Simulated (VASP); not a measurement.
# Li3GeN (R3m) in VASP: notebook, part 2 of 2

VASP 6.6.1. Earlier steps stand in the parts before.

**3. Relaxation of cell and atoms, PBE**

This run uses another cell than the first one, of 12.09 Å³/atom.

Contents of INCAR:

```
SYSTEM = Li3GeN
PREC     = Accurate       ! precision mode
ENCUT    = 600            ! plane-wave cutoff, eV
EDIFF    = 1E-6           ! SCF threshold, eV
ISMEAR   = 0              ! smearing method
SIGMA    = 0.2            ! smearing width, eV
LREAL    = .False.        ! projectors in reciprocal space
LASPH    = .True.         ! aspherical terms in the spheres
NELM     = 60             ! most SCF steps
ALGO     = Normal         ! electronic algorithm
ISIF     = 3              ! what is computed and relaxed
LWAVE    = .False.        ! write WAVECAR
LCHARG   = .False.        ! write CHGCAR
GGA      = PE             ! functional
IBRION   = 2              ! ionic algorithm
NSW      = 36             ! ionic steps
EDIFFG   = -0.08          ! ionic threshold
```

Contents of KPOINTS:

```
regular mesh
0
Gamma
  5 5 5
  0 0 0
```

Contents of POSCAR:

```
Li3GeN
1.0
    1.7500000000      1.0103629700      5.7000000000
   -1.7500000000      1.0103629700      5.7000000000
    0.0000000000     -2.0207259400      5.7000000000
Li Ge N
3 1 1
Direct
    0.6270000000      0.6270000000      0.6270000000
    0.3830000000      0.3830000000      0.3830000000
    0.1530000000      0.1530000000      0.1530000000
    0.8950000000      0.8950000000      0.8950000000
    0.0000000000      0.0000000000      0.0000000000
```

Potentials or basis: VASP PAW PBE potentials, release 64 (Li_sv, Ge_d, N).

Started as:

```bash
> cat potpaw_PBE.64/Li_sv/POTCAR potpaw_PBE.64/Ge_d/POTCAR potpaw_PBE.64/N/POTCAR > POTCAR
> mpirun -np 1 vasp_std > vasp.out
```

Run time: 4.3 min. Hardware: 1 thread of Intel Xeon 6975P-C (Granite Rapids), shared host; peak memory 0.35 GiB.

It converged, with:

```
Free energy                           : -20.2115 eV
Relaxed volume                        : 12.51 Å³/atom
Relaxed cell                          : a = 5.727 Å, b = 5.727 Å, c = 5.727 Å, α = 37.54°, β = 37.54°, γ = 37.54°
Space group after relaxing (to 0.1 Å) : R3m (No. 160)
Energy gained by relaxing             : 187.0 meV/atom
Ionic steps                           : 13
Pressure after relaxing               : 0.5 GPa
Largest force after relaxing          : 0.029 eV/Å
Band gap on the k mesh                : zero (bands 14 and 15 overlap by 2.91 eV)
```

Forces on the atoms (eV/Å):
```
Li   0.000  0.000 -0.029
Li   0.000  0.000 -0.009
Li   0.000  0.000 -0.003
Ge   0.000  0.000  0.022
N    0.000  0.000  0.018
```

Stress tensor (GPa, compression positive):
```
0.25 0.00 0.00
0.00 0.25 0.00
0.00 0.00 0.99
```

Step by step:
```
step  energy change (eV)  largest force (eV/Å)  pressure (GPa)  volume (Å³)
   1              0.0000                1.6671            7.76        60.47
   2             -0.2719                1.5301           -1.50        65.74
   3             -0.2747                1.3449           -0.86        65.16
   4             -0.5532                0.7499           -2.30        67.45
   5             -0.6755                1.5547           -3.14        71.14
   6             -0.8227                0.1731           -4.26        70.27
   7             -0.8235                0.2317           -4.30        70.20
   8             -0.9008                0.4560           -0.61        65.16
   9             -0.9010                0.5073           -0.23        64.83
  10             -0.9261                0.5132           -0.06        62.77
  11             -0.9271                0.4170           -0.14        63.10
  12             -0.9347                0.0894            0.58        62.43
  13             -0.9349                0.0290            0.50        62.53
```

Final structure:
```yaml
crystal:
  lattice:
    - [1.84257, 1.06381, 5.31676]
    - [-1.84257, 1.06381, 5.31676]
    - [0.00000, -2.12761, 5.31676]
  atoms:
    - { symbol: Li, position: [0.65393, 0.65393, 0.65393] }
    - { symbol: Li, position: [0.36472, 0.36472, 0.36472] }
    - { symbol: Li, position: [0.13290, 0.13290, 0.13290] }
    - { symbol: Ge, position: [0.89347, 0.89347, 0.89347] }
    - { symbol: N, position: [0.01298, 0.01298, 0.01298] }
```

Levels at points of the mesh, in eV from the Fermi level:
| k point | band 10 | band 11 | band 12 | band 13 | band 14 | band 15 | band 16 | band 17 | band 18 |
| --- | --- | --- | --- | --- | --- | --- | --- | --- | --- |
| (0.00, 0.00, 0.00) | -8.94 | -5.05 | -2.85 | -2.85 | 2.19 | 2.94 | 2.94 | 3.76 | 5.35 |

Caveat: the k points lie up to 0.40 Å⁻¹ apart in the final cell, too coarse for converged energies and pressures of a metal; the cutoff is under 1.25 times the usual one of these potentials, so pressure, stress and relaxed cells hold a basis-set (Pulay) error.

**4. Single point, PBE**

This run uses another cell than the first one, of 12.69 Å³/atom.

Contents of INCAR:

```
SYSTEM = Li3GeN
ALGO = Normal ; EDIFF = 1E-6
ENCUT = 520 ; GGA = PE
ISIF = 2 ; ISMEAR = 0
LASPH = .TRUE. ; LCHARG = .FALSE.
LREAL = .FALSE. ; LWAVE = .FALSE.
NBANDS = 22 ; NELM = 100
PREC = Accurate ; SIGMA = 0.1
```

Contents of KPOINTS:

```
k-points
0
G
  12 12 12
  0 0 0
```

Contents of POSCAR:

```
Li3GeN
1.0
    1.8413685878      1.0631146499      5.4031634275
   -1.8413685878      1.0631146499      5.4031634275
    0.0000000000     -2.1262292997      5.4031634275
Li Ge N
3 1 1
Direct
    0.3455723719      0.3455723719      0.3455723719
    0.6377816639      0.6377816639      0.6377816639
    0.8676013320      0.8676013320      0.8676013320
    0.1046188743      0.1046188743      0.1046188743
    0.9864257579      0.9864257579      0.9864257579
```

Started as:

```bash
> cat potpaw_PBE.64/Li_sv/POTCAR potpaw_PBE.64/Ge_d/POTCAR potpaw_PBE.64/N/POTCAR > POTCAR
> mpirun -np 1 vasp_std > vasp.out
```

Run time: 4.4 min. Hardware: 1 thread of Intel Xeon 6975P-C (Granite Rapids), shared host; peak memory 0.49 GiB.

The run converged. Its results:

```
Free energy            : -20.2531 eV
Largest force          : 0.025 eV/Å
Band gap on the k mesh : zero (bands 14 and 15 overlap by 3.23 eV)
```

Forces on the atoms (eV/Å):
```
Li   0.000  0.000  0.003
Li   0.000  0.000 -0.002
Li   0.000  0.000 -0.015
Ge   0.000  0.000 -0.012
N    0.000  0.000  0.025
```

Levels at points of the mesh, in eV from the Fermi level:
| k point | band 10 | band 11 | band 12 | band 13 | band 14 | band 15 | band 16 | band 17 | band 18 | band 19 |
| --- | --- | --- | --- | --- | --- | --- | --- | --- | --- | --- |
| (0.00, 0.00, 0.00) | -8.92 | -4.97 | -2.79 | -2.79 | 2.16 | 3.04 | 3.04 | 3.66 | 5.37 | 5.37 |
| (0.50, 0.00, 0.00) | -7.61 | -5.17 | -3.64 | -3.60 | -1.92 | 1.16 | 1.62 | 3.57 | 4.83 | 6.07 |
| (0.50, 0.50, 0.00) | -7.73 | -4.92 | -3.74 | -3.47 | -2.39 | 1.80 | 1.96 | 3.84 | 5.01 | 6.67 |
| (0.50, 0.50, 0.50) | -9.27 | -3.60 | -2.83 | -2.83 | -0.17 | 3.28 | 3.28 | 4.70 | 5.24 | 5.24 |

Caveat: the cutoff is under 1.25 times the usual one of these potentials, so pressure, stress and relaxed cells hold a basis-set (Pulay) error.

**5. Single point, PBE**

Contents of INCAR:

```
  PREC = Accurate
  ENCUT = 520
  EDIFF = 1E-6
  ISMEAR = 0
  SIGMA = 0.2
  LREAL = F
  LASPH = T
  NELM = 60
  ALGO = Normal
  ISIF = 2
  LWAVE = F
  LCHARG = T
  GGA = PE
  LELF = T
  LVHAR = T
  NBANDS = 39
```

Contents of KPOINTS:

```
regular mesh
0
Gamma
  6 6 4
```

Contents of POSCAR:

```
Li3GeN
1.0
   -1.8413685878      3.1893439496      0.0000000000
    0.0000000000     -2.1262292997      5.4031634275
    5.5241057635      3.1893439496      0.0000000000
Li Ge N
6 2 2
Direct
    0.5183585578      0.0367171156      0.1727861859
    0.0183585578      0.0367171156      0.6727861859
    0.9566724958      0.9133449916      0.3188908319
    0.4566724958      0.9133449916      0.8188908319
    0.3014019981      0.6028039961      0.4338006660
    0.8014019981      0.6028039961      0.9338006660
    0.1569283114      0.3138566228      0.0523094371
    0.6569283114      0.3138566228      0.5523094371
    0.4796386369      0.9592772738      0.4932128790
    0.9796386369      0.9592772738      0.9932128790
```

Started as:

```bash
> cat potpaw_PBE.64/Li_sv/POTCAR potpaw_PBE.64/Ge_d/POTCAR potpaw_PBE.64/N/POTCAR > POTCAR
> mpirun -np 1 vasp_std > vasp.out
```

Run time: 2.2 min. Hardware: 1 thread of Intel Xeon 6975P-C (Granite Rapids), shared host; peak memory 0.35 GiB.

The run converged. Its results:

| Item | Value |
| --- | --- |
| Free energy | -40.5155 eV |
| Largest force | 0.020 eV/Å |
| Band gap on the k mesh | zero (bands 28 and 29 overlap by 1.99 eV) |

Forces on the atoms (eV/Å):
```
Li   0.016  0.009  0.005
Li   0.016  0.009  0.005
Li  -0.008 -0.005  0.000
Li  -0.008 -0.005  0.000
Li  -0.004 -0.002 -0.018
Li  -0.004 -0.002 -0.018
Ge  -0.010 -0.006 -0.005
Ge  -0.010 -0.006 -0.005
N    0.007  0.004  0.019
N    0.007  0.004  0.019
```

Levels at points of the mesh, in eV from the Fermi level:
| k point | band 26 | band 27 | band 28 | band 29 | band 30 | band 31 |
| --- | --- | --- | --- | --- | --- | --- |
| (0.00, 0.00, 0.00) | -2.75 | -1.87 | 1.21 | 1.66 | 2.20 | 3.08 |
| (0.50, 0.00, 0.00) | -3.33 | -1.64 | -1.64 | -0.25 | -0.25 | 2.23 |
| (0.00, 0.50, 0.00) | -2.79 | -2.34 | -0.13 | 1.84 | 2.00 | 3.32 |
| (0.00, 0.00, 0.50) | -3.22 | -0.28 | -0.28 | 1.94 | 1.94 | 2.36 |
| (0.50, 0.00, 0.50) | -3.43 | -2.35 | -1.88 | 1.21 | 1.66 | 1.85 |
| (0.00, 0.50, 0.50) | -3.29 | -0.28 | -0.28 | 1.03 | 1.03 | 2.40 |

Caveat: the cutoff is under 1.25 times the usual one of these potentials, so pressure, stress and relaxed cells hold a basis-set (Pulay) error.

**6. Summary**

```csv
task,cell,k mesh,cutoff (eV),smearing,gap on the mesh (eV),largest force (eV/Å)
single point,"a = 5.750 Å, angles 37.4°, 5 atoms, atomic positions A",5 × 5 × 5,520,gaussian 0.2 eV,none,0.10
relaxation of cell and atoms,"relaxed from a = 6.048 Å, angles 33.6°, 5 atoms, atomic positions B",5 × 5 × 5,600,gaussian 0.2 eV,none,0.03
single point,"a = 5.806 Å, angles 37.0°, 5 atoms, atomic positions C",12 × 12 × 12,520,gaussian 0.1 eV,none,0.03
single point,"a = 3.683, b = 5.806, c = 6.379 Å, angles 100.5, 90.0, 108.5°, 10 atoms, atomic positions D",6 × 6 × 4,520,gaussian 0.2 eV,none,0.02
```

Alike in all rows: level PBE; potentials or basis VASP PAW PBE potentials, release 64 (Li_sv, Ge_d, N); no spin polarisation.

Caveats: some runs use coarse meshes; the cutoff is under 1.25 times the usual one of these potentials, so pressure, stress and relaxed cells hold a basis-set (Pulay) error.

Total energies depend on the potentials used, so only differences within one code and one set of settings carry meaning.
